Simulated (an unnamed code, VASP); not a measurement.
# One calculation of SiO2, two programs

INCAR

```
ALGO = Normal
EDIFF = 1E-7
ENCUT = 520
GGA = PE
ISIF = 2
ISMEAR = 0
LASPH = True
LCHARG = False
LREAL = False
LWAVE = False
NBANDS = 25
NELM = 100
PREC = Accurate
SIGMA = 0.02
```

The input KPOINTS:

```
k-points
0
Gamma
  6 6 6
```

File POSCAR:

```
SiO2
1.0
   -2.3885848797      2.4146137571      3.7697606263
    2.3704856368     -2.3478870885      3.7159729780
    2.4211115729      2.3804137817     -3.7274496093
Si O
2 4
Direct
   -0.0307515946     -0.0022305666     -0.0007496808
    0.7266070421      0.2897720004      0.5390523173
    0.9500067252      0.6383290985      0.8484468233
    0.3664321211      0.2330867362      0.3625046623
    0.7375185214      0.1218099156      0.1393711296
    0.8822663358      0.0196771364      0.6449320950
```

Input for the unnamed code:

```yaml
crystal:
  lattice:
    - [-2.3885848797, 2.4146137571, 3.7697606263]
    - [2.3704856368, -2.3478870885, 3.715972978]
    - [2.4211115729, 2.3804137817, -3.7274496093]
  atoms:
    - { symbol: Si, position: [-0.0307515946, -0.0022305666, -0.0007496808] }
    - { symbol: Si, position: [0.7266070421, 0.2897720004, 0.5390523173] }
    - { symbol: O, position: [0.9500067252, 0.6383290985, 0.8484468233] }
    - { symbol: O, position: [0.3664321211, 0.2330867362, 0.3625046623] }
    - { symbol: O, position: [0.7375185214, 0.1218099156, 0.1393711296] }
    - { symbol: O, position: [0.8822663358, 0.0196771364, 0.644932095] }
basis:
  ecutwfc: 420
kpoints:
  mp_grid: { grid: [6, 6, 6] }
hamiltonian:
  xc: pbe
scf:
  occupations: { method: gaussian, width: 0.02 }
output:
  forces: true
  stress: true
  eigenvalues: true
```

Change from the starting cell: kmesh displaced: [6, 6, 6] Gamma-centred.

Alike in both runs: task single point; functional PBE; k mesh 6 × 6 × 6; occupations gaussian, width 0.02 eV; no spin polarisation.

```csv
,VASP,unnamed code
version,VASP 6.6.1,unnamed code
potentials or method,"VASP PAW PBE potentials, release 64 (Si, O), cutoff 520 eV","scalar-relativistic, plane waves, PAW"
valence electrons in the cell,32,32
```

|  | VASP | unnamed code | unnamed code less VASP |
| --- | --- | --- | --- |
| gap on the k mesh at the Fermi level (eV) | 5.65 | 5.65 | -0.002 |
| least direct gap on the mesh (eV) | 5.65 | 5.65 | -0.002 |
| pressure (GPa) | 11.6 | 11.5 | -0.07 |
| traceless stress, the component that is largest in VASP (GPa) | 12.66 | 12.71 | +0.041 |
| rms of the force components (eV/Å) | 2.919 | 2.909 | -0.0094 |

Atom by atom the forces differ by 0.031 eV/Å (rms over components).

Run times:

- unnamed code: 22 s of wall time on 1 thread of an Arm Neoverse V2, started by `dft run input.yaml --threads 1 --pin off --max-ram 2560MiB --backend cpu --events-out ev --progress --plain --runs-dir out`.

Each run was timed once on a host shared with other jobs, which can slow it. A time includes anything else that the run computed. The unnamed code was a development build.
